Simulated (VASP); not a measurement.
Input of a VASP 6.6.1 run:

Contents of POSCAR:

```
Ba
1.0
    3.9996500000      0.0000000000      0.0000000000
    0.0000000000      3.9996500000      0.0000000000
    0.0000000000      0.0000000000      3.6055390000
Ba
1
Direct
    0.5000000000      0.5000000000      0.5000000000
```

The input INCAR.step1:

```
  ALGO = Normal
  EDIFF = 1E-5
  ENCUT = 550
  GGA = PE
  GGA_COMPAT = F
  ISMEAR = 1
  LASPH = T
  LCHARG = F
  LREAL = F
  LWAVE = T
  NBANDS = 11
  NELM = 120
  PREC = Accurate
  SIGMA = 0.1
```

The input INCAR.step2:

```
  ALGO = Normal
  EDIFF = 1E-6
  ENCUT = 550
  GGA_COMPAT = F
  ISIF = 2
  ISMEAR = 1
  ISTART = 1
  LASPH = T
  LCHARG = F
  LMIXTAU = T
  LREAL = F
  LWAVE = F
  METAGGA = R2SCAN
  NBANDS = 11
  NELM = 120
  PREC = Accurate
  SIGMA = 0.1
```

KPOINTS

```
k-points
0
Gamma
  4 4 4
```

Potentials or basis: VASP PAW PBE potentials, release 64 (Ba_sv).

Command:

```console
$ cat potpaw_PBE.64/Ba_sv/POTCAR > POTCAR
$ cp INCAR.step1 INCAR
$ mpirun -np 1 vasp_std > vasp.out
$ cp INCAR.step2 INCAR
$ mpirun -np 1 vasp_std > vasp.out
```

(1) Predict the pressure.

(2) Predict the band gap on the k mesh.

Results:

(1) 0.1 GPa.

(2) zero (bands 5 and 6 overlap by 0.33 eV).

Caveat: the k points lie up to 0.44 Å⁻¹ apart; the PAW data sets were made with another functional, which shifts forces and pressure a little; spin-orbit coupling is left out, which moves the levels of the heavy elements.

Cost: the r2SCAN single point behind this took 29 s of wall time on one MPI rank of Intel Xeon 8481C. The host was shared with other jobs, which can slow a run.
